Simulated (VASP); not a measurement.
Fe2O3: relaxation of cell and atoms with revPBE

The system is Fe2O3.

```xyz
10
Lattice="2.5190 1.4543 4.5907 -2.5190 1.4543 4.5907 0.0000 -2.9087 4.5907" Properties=species:S:1:pos:R:3 pbc="T T T"
Fe    0.0000    0.0000    4.8932
Fe    0.0000    0.0000    1.9928
Fe    0.0000    0.0000    8.8788
Fe    0.0000    0.0000   11.7792
O     0.7706   -1.5740    8.0337
O    -1.7484    0.1197    8.0337
O     0.9779    1.4543    8.0337
O    -0.7706    1.5740    5.7383
O     1.7484   -0.1197    5.7383
O    -0.9779   -1.4543    5.7383
```

* Program: VASP 6.6.1
* Task: relaxation of cell and atoms
* Functional: revPBE
* Potentials or basis: VASP PAW PBE potentials, release 64 (Fe, O)
* Cutoff: 600 eV
* k mesh: 7 × 7 × 7
* Occupations: fermi-dirac, width 0.05 eV
* Spin: collinear spin, ferromagnetic start
* Starting moments: [3.0, 3.0, 3.0, 3.0, 0.0, 0.0, 0.0, 0.0, 0.0, 0.0] μB
* Dipole correction: no
* Further INCAR settings: ALGO = Normal; EDIFF = 1e-07; IBRION = 2; EDIFFG = -0.01; NSW = 60; ISIF = 3

```json
{
 "Relaxed volume": "8.96 Å³/atom",
 "Relaxed cell": "a = 5.258 Å, b = 5.258 Å, c = 5.258 Å, α = 54.49°, β = 54.49°, γ = 54.49°",
 "Space group after relaxing (to 0.1 Å)": "R-3c (No. 167)",
 "Energy gained by relaxing": "62.3 meV/atom",
 "Ionic steps": "30",
 "Pressure after relaxing": "0.0 GPa",
 "Largest force after relaxing": "0.007 eV/Å",
 "Band gap on the k mesh": "zero (filled and empty bands overlap)",
 "Net moment": "4.00 μB per cell",
 "Site moments": "Fe +0.95; O +0.02 μB",
 "Valence electrons inside the program's atomic spheres": "Fe 7.29; O 5.01"
}
```

Forces in eV/Å, atoms in the order of the input:
```
Fe   0.000  0.000  0.001
Fe   0.000  0.000 -0.001
Fe   0.000  0.000 -0.001
Fe   0.000  0.000  0.001
O    0.003  0.006  0.000
O    0.003 -0.006  0.000
O   -0.007  0.000  0.000
O   -0.003 -0.006  0.000
O   -0.003  0.006  0.000
O    0.007  0.000  0.000
```

The path:
```csv
step,energy change (eV),largest force (eV/Å),pressure (GPa),volume (Å³)
1,0.0000,0.8399,0.99,100.91
2,-0.1133,0.5159,-1.13,101.82
3,-0.1627,0.1970,-2.95,102.95
4,-0.2489,0.2176,-2.93,100.09
5,-0.3246,1.2362,-0.17,91.76
6,-0.3397,0.3738,-3.99,96.89
7,-0.3788,0.7273,-3.88,94.30
8,-0.4273,0.7412,-1.13,92.09
9,-0.4303,0.7469,-0.18,91.50
10,-0.4640,0.5085,-0.23,91.58
11,-0.4956,0.0906,-0.14,91.76
12,-0.4957,0.0926,-0.14,91.77
13,-0.4968,0.0663,-0.14,91.72
14,-0.4980,0.0188,-0.21,91.60
15,-0.4987,0.0261,-0.35,91.47
16,-0.5035,0.0418,-0.42,91.06
17,-0.5995,0.1206,-2.10,90.25
18,-0.6118,0.1361,2.86,88.63
19,-0.6170,0.1267,1.05,89.20
20,-0.6172,0.1247,1.14,89.17
21,-0.6175,0.1203,1.37,89.10
22,-0.6173,0.1119,1.83,88.96
23,-0.6175,0.1178,1.51,89.06
24,-0.6181,0.1121,1.44,89.08
25,-0.6196,0.0955,1.18,89.17
26,-0.6219,0.0630,0.72,89.33
27,-0.6233,0.0154,-0.20,89.67
28,-0.6234,0.0188,-0.06,89.62
29,-0.6234,0.0162,-0.05,89.61
30,-0.6234,0.0070,0.00,89.58
```

Final structure:
```
CELL_PARAMETERS angstrom
2.40706 1.38972 4.46333
-2.40706 1.38972 4.46333
0.00000 -2.77944 4.46333
ATOMIC_POSITIONS crystal
Fe 0.34563 0.34563 0.34563
Fe 0.15437 0.15437 0.15437
Fe 0.65437 0.65437 0.65437
Fe 0.84563 0.84563 0.84563
O 0.56264 0.25000 0.93736
O 0.25000 0.93736 0.56264
O 0.93736 0.56264 0.25000
O 0.43736 0.75000 0.06264
O 0.75000 0.06264 0.43736
O 0.06264 0.43736 0.75000
```

Levels at points of the mesh, in eV from the Fermi level:
Spin up:
| k point | band 32 | band 33 | band 34 | band 35 | band 36 | band 37 | band 38 | band 39 | band 40 | band 41 |
| --- | --- | --- | --- | --- | --- | --- | --- | --- | --- | --- |
| (0.00, 0.00, 0.00) | -1.46 | -1.09 | -0.70 | -0.59 | -0.59 | 0.38 | 0.38 | 0.57 | 0.57 | 2.16 |
Spin down:
```csv
k point,band 30,band 31,band 32,band 33,band 34,band 35
"(0.00, 0.00, 0.00)",-0.64,-0.64,-0.27,0.28,0.28,0.47
```

Wall time 78 min on 4 MPI ranks on Intel(R) Xeon(R) 6975P-C (Granite Rapids), with other jobs on the host, peak memory 0.69 GiB a rank.

Caveat: the PAW data sets were made with another functional, which shifts forces and pressure a little; semilocal functionals often make such compounds metallic where correlation or magnetic order opens a gap, which also shifts bond lengths; the run started ferromagnetic, and an antiferromagnetic order may lie lower in energy. With open d or f shells a metallic result of revPBE can be an artefact of self-interaction; +U or a hybrid may open a gap.
